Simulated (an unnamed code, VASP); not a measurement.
Two plane-wave programs on ZnGeP2

INCAR

```
SYSTEM = ZnGeP2
  ALGO = Normal
  EDIFF = 1E-6
  ENCUT = 500
  GGA = PE
  GGA_COMPAT = .FALSE.
  ISIF = 2
  ISMEAR = -1
  LASPH = .TRUE.
  LCHARG = .FALSE.
  LREAL = .FALSE.
  LWAVE = .FALSE.
  NBANDS = 46
  NELM = 120
  PREC = Accurate
  SIGMA = 0.02
```

The input KPOINTS:

```
k-points
0
G
  6 6 6
  0 0 0
```

The input POSCAR:

```
ZnGeP2
1.0
   -2.7233506278      2.7233506278      5.3655497236
    2.7233506278     -2.7233506278      5.3655497236
    2.7233506278      2.7233506278     -5.3655497236
Zn P Ge
2 4 2
Direct
    0.0000000000      0.0000000000      0.0000000000
    0.7500000000      0.2500000000      0.5000000000
    0.3750000000      0.3792093090      0.5042093090
    0.1292093090      0.6250000000      0.0042093090
    0.8750000000      0.8707906910      0.4957906910
    0.6207906910      0.1250000000     -0.0042093090
    0.5000000000      0.5000000000      0.0000000000
    0.2500000000      0.7500000000      0.5000000000
```

Input for the unnamed code:

```yaml
crystal:
  lattice:
    - [-2.7233506278, 2.7233506278, 5.3655497236]
    - [2.7233506278, -2.7233506278, 5.3655497236]
    - [2.7233506278, 2.7233506278, -5.3655497236]
  atoms:
    - { symbol: Zn, position: [0.0, 0.0, 0.0] }
    - { symbol: P, position: [0.375, 0.379209309, 0.504209309] }
    - { symbol: Zn, position: [0.75, 0.25, 0.5] }
    - { symbol: P, position: [0.129209309, 0.625, 0.004209309] }
    - { symbol: Ge, position: [0.5, 0.5, 0.0] }
    - { symbol: P, position: [0.875, 0.870790691, 0.495790691] }
    - { symbol: Ge, position: [0.25, 0.75, 0.5] }
    - { symbol: P, position: [0.620790691, 0.125, -0.004209309] }
kpoints:
  mp_grid: { grid: [6, 6, 6] }
  band_path:
    path:
      - [[0.0, 0.0, 0.0], [0.0, 0.0, 0.5], [0.25, 0.25, 0.25], [0.0, 0.5, 0.0], [0.0, 0.0, 0.0], [0.5, 0.5, -0.5], [0.314404865916, 0.685595134084, -0.314404865916]]
      - [[-0.314404865916, 0.314404865916, 0.314404865916], [0.0, 0.0, 0.0]]
      - [[0.0, 0.0, 0.5], [-0.128809731832, 0.128809731832, 0.5]]
      - [[0.5, 0.5, -0.128809731832], [0.5, 0.5, -0.5]]
    npoints: 10
hamiltonian:
  xc: pbe
scf:
  occupations: { method: fermi_dirac, width: 0.02 }
  n_extra_bands: 6
output:
  forces: true
  stress: true
  eigenvalues: true
```

Alike in both runs: task single point; functional PBE; k mesh 6 × 6 × 6; occupations fermi-dirac, width 0.02 eV; no spin polarisation.

|  | VASP | unnamed code |
| --- | --- | --- |
| version | VASP 6.6.1 | unnamed code |
| potentials or method | VASP PAW PBE potentials, release 64 (Zn, P, Ge_d) | plane waves, PAW |
| plane-wave cutoff (eV) | 500 | 420 |
| valence electrons in the cell | 72 | 72 |

|  | VASP | unnamed code | unnamed code less VASP |
| --- | --- | --- | --- |
| gap on the k mesh at the Fermi level (eV) | 1.25 | 1.24 | -0.007 |
| pressure (GPa) | 2.4 | 2.4 | +0.03 |
| rms of the force components (eV/Å) | 0.028 | 0.041 | +0.0129 |

The functional is the same, so the differences come from potentials, cutoffs and numerics.
